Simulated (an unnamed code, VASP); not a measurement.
Al2Ni: VASP beside the unnamed code

File INCAR:

```
PREC     = Accurate       # precision mode
ENCUT    = 600            # plane-wave cutoff, eV
EDIFF    = 1E-6           # SCF threshold, eV
ISMEAR   = 0              # smearing method
SIGMA    = 0.2            # smearing width, eV
LREAL    = False          # projectors in reciprocal space
LASPH    = True           # aspherical terms in the spheres
NELM     = 80             # most SCF steps
ALGO     = Fast           # electronic algorithm
ISIF     = 3              # what is computed and relaxed
LWAVE    = False          # write WAVECAR
LCHARG   = False          # write CHGCAR
GGA      = PE             # functional
IBRION   = 2              # ionic algorithm
NSW      = 80             # ionic steps
EDIFFG   = -0.025         # ionic threshold
```

Contents of KPOINTS:

```
regular mesh
0
Gamma
  8 4 4
```

POSCAR

```
Al2Ni
1.0
    2.8284915524     -0.0468869133      0.0217220894
   -0.0812105160      4.8677998741      0.0487892815
    0.0471374777      0.0611263605      6.2009999268
Al Ni
4 2
Direct
    1.0017763087      0.3420137262      0.6965285161
    0.5266751987      0.8256355087      0.6841326751
    0.4999364327      0.1697831598      0.3024088763
    0.9606058842      0.6677772289      0.3322164693
    1.0120172055      0.0016320467     -0.0009734634
    0.4989889701      0.4931583298     -0.0143130734
```

Input for the unnamed code:

```yaml
crystal:
  lattice:
    - [2.8284915524, -0.0468869133, 0.0217220894]
    - [-0.081210516, 4.8677998741, 0.0487892815]
    - [0.0471374777, 0.0611263605, 6.2009999268]
  atoms:
    - { symbol: Al, position: [1.0017763087, 0.3420137262, 0.6965285161] }
    - { symbol: Al, position: [0.5266751987, 0.8256355087, 0.6841326751] }
    - { symbol: Al, position: [0.4999364327, 0.1697831598, 0.3024088763] }
    - { symbol: Al, position: [0.9606058842, 0.6677772289, 0.3322164693] }
    - { symbol: Ni, position: [1.0120172055, 0.0016320467, -0.0009734634] }
    - { symbol: Ni, position: [0.4989889701, 0.4931583298, -0.0143130734] }
basis:
  ecutwfc: 420
kpoints:
  mp_grid: { grid: [8, 4, 4] }
hamiltonian:
  xc: pbe
scf:
  occupations: { method: gaussian, width: 0.2 }
  lower_state_search: "off"
output:
  forces: true
  stress: true
  eigenvalues: true
relax:
  adjacent_minimum: "off"
  f_tol: 0.025
  max_steps: 60
  cell: { stress_tol: 0.25 }
```

Change from the starting cell: cell x2, atoms moved at random (sigma 0.05 Å) and cell strained at random (1.5 %), then relaxed without symmetry.

Alike in both runs: task relaxation of cell and atoms; functional PBE; k mesh 8 × 4 × 4; occupations gaussian, width 0.2 eV; no spin polarisation.

```csv
,VASP,unnamed code
version,VASP 6.6.1,unnamed code
potentials or method,"VASP PAW PBE potentials, release 64 (Al, Ni), cutoff 600 eV","scalar-relativistic, plane waves, PAW"
valence electrons in the cell,32,48
```

VASP gave:

- gap on the k mesh at the Fermi level, each at its own relaxed structure (eV): none
- relaxed volume (Å³/atom): 13.93
- relaxed cell length with the largest relative difference (Å): 4.973

Problem. What did the unnamed code give for the same quantities?

Solution. gap on the k mesh at the Fermi level, each at its own relaxed structure (eV): none; relaxed volume (Å³/atom): 13.94; relaxed cell length with the largest relative difference (Å): 4.981.

A gap of «none» marks a metal or a gap that the smearing closes. VASP's potentials hold 32 valence electrons a cell and the unnamed code's 48, so a difference there can come from the potentials and not from the codes.

Run times:

- unnamed code: 78 s of wall time on 1 thread of an Intel Xeon at 2.7 GHz, started by `dft run input.yaml --threads 1 --pin off --max-ram 2560MiB --backend cpu --events-out ev --progress --plain --runs-dir out`.

Each time is that of a single run on a host shared with other jobs, which can slow it. The unnamed code's time covers its whole relaxation, of 5 steps. The unnamed code was a development build.
